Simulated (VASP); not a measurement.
A run of VASP 6.6.1:

File INCAR:

```
PREC = Accurate
ENCUT = 520
EDIFF = 1E-6
ISMEAR = -1
SIGMA = 0.01
LREAL = Auto
LASPH = True
NELM = 120
ALGO = Normal
ISIF = 2
LWAVE = False
LCHARG = False
GGA = PE
NELECT = 144.0
NBANDS = 94
GGA_COMPAT = False
```

The input KPOINTS:

```
Automatic mesh
0
Gamma
  2 2 2
  0.5 0.5 0.5
```

File POSCAR:

```
B17N18
1.0
    7.4650312800      0.0000000000      0.0000000000
   -3.7325156400      6.4649067300      0.0000000000
    0.0000000000      0.0000000000      6.4954828800
B N
17 18
Direct
    0.1506420000      0.3075348500      0.2764299600
    0.1870591100      0.0273794200      0.7123592600
    0.1519624600      0.6429395200      0.2679923500
    0.1828255900      0.3603828900      0.7201863600
    0.1551144600      0.9805624200      0.2919699800
    0.1832598100      0.6927195500      0.7510170400
    0.4478646200      0.3212716600      0.4757510300
    0.5143889200      0.0305452900      0.7078371300
    0.4883435300      0.6387846400      0.2851040800
    0.4910122100      0.9802329100      0.2669946500
    0.5103788400      0.6820127700      0.7121429800
    0.8126279500      0.3031893200      0.2719169900
    0.8450103100      0.0225617400      0.7416378400
    0.8135344800      0.6363049800      0.3013836600
    0.8467193000      0.3646271900      0.7715279400
    0.8192069300      0.9736232100      0.2572122700
    0.8476162100      0.6849358300      0.7698140900
    0.0694364900      0.1347047500      0.7343108500
    0.2549836600      0.2004128900      0.3299816600
    0.0740562000      0.4700987400      0.7625643500
    0.2635474700      0.5318873800      0.2623390500
    0.0753666600      0.8070834300      0.7551757000
    0.2636088200      0.8663578600      0.2697882800
    0.3995739700      0.1298165200      0.6480417200
    0.5991677600      0.1936133900      0.2935873300
    0.3917791300      0.4653800500      0.6572422900
    0.5967942800      0.5338486400      0.3426817900
    0.4054057600      0.8030574400      0.7369851300
    0.5968574300      0.8606073000      0.2500901000
    0.7366277800      0.1372382900      0.7404006000
    0.9299731200      0.1967036000      0.2453348800
    0.7442241000      0.4734480600      0.7991428300
    0.9298662000      0.5298328700      0.2871977500
    0.7347043400      0.7988329800      0.7408375100
    0.9297687200      0.8628713600      0.2733302500
```

Potentials or basis: VASP PAW PBE potentials, release 64 (B, N).

Run with:

```console
$ cat potpaw_PBE.64/B/POTCAR potpaw_PBE.64/N/POTCAR > POTCAR
$ mpirun -np 1 vasp_std > vasp.out
```

Hardware: 1 thread of Oxide Virtual Turin-like Processor, on a shared host.

Task: How long does it take, and how much memory?

Result: It took 16 min on 1 thread of Oxide Virtual Turin-like Processor, on a shared host, peak memory 0.45 GiB. Counts: scf iterations 16, k points 12.
